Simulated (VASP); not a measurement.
# Nd: single point with LDA

The system is Nd.

```
CELL_PARAMETERS angstrom
14.00000 0.00000 0.00000
0.00000 14.40000 0.00000
0.00000 0.00000 14.80000
ATOMIC_POSITIONS crystal
Nd 0.50000 0.50000 0.50000
```

```yaml
Program: VASP 6.6.1
Task: single point
Functional: LDA
Potentials_or_basis: VASP PAW PBE potentials, release 64 (Nd)
Cutoff: 520 eV
k_mesh: 1 × 1 × 1
Occupations: fermi-dirac, width 0.01 eV
Spin: collinear spin, ferromagnetic start
Starting_moments: "[4.0] μB"
Dipole_correction: no
Further_INCAR_settings: ALGO = Normal; EDIFF = 1e-06; NBANDS = 17; ISYM = 0
```

```json
{"Pressure": "0.0 GPa", "Band gap on the k mesh": "0.39 eV", "Net moment": "4.00 μB per cell", "Site moments": "Nd +3.72 μB", "Valence electrons inside the program's atomic spheres": "Nd 11.47"}
```

Levels at points of the mesh, in eV from the valence-band top:
Spin up:
```tsv
k point	band 7	band 8	band 9	band 10	band 11	band 12
(0.00, 0.00, 0.00)	0.00	0.00	0.00	0.39	0.39	0.39
```
Spin down:
```tsv
k point	band 2	band 3	band 4	band 5	band 6	band 7	band 8	band 9
(0.00, 0.00, 0.00)	-18.63	-18.63	-18.63	-0.86	0.85	0.85	0.85	0.85
```

Wall time 13 min on 1 thread of Intel(R) Xeon(R) Platinum 8375C CPU @ 2.90GHz (Ice Lake), with other jobs on the host, peak memory 1.8 GiB.

Caveat: the magnetic or orbital state may not be the lowest; the PAW data sets were made with another functional, which shifts forces and pressure a little; spin-orbit coupling is left out, which moves the levels of the heavy elements; semilocal functionals describe open f shells poorly, which spoils levels, moments and volumes. The state reached can hang on the start; a lower one may exist.
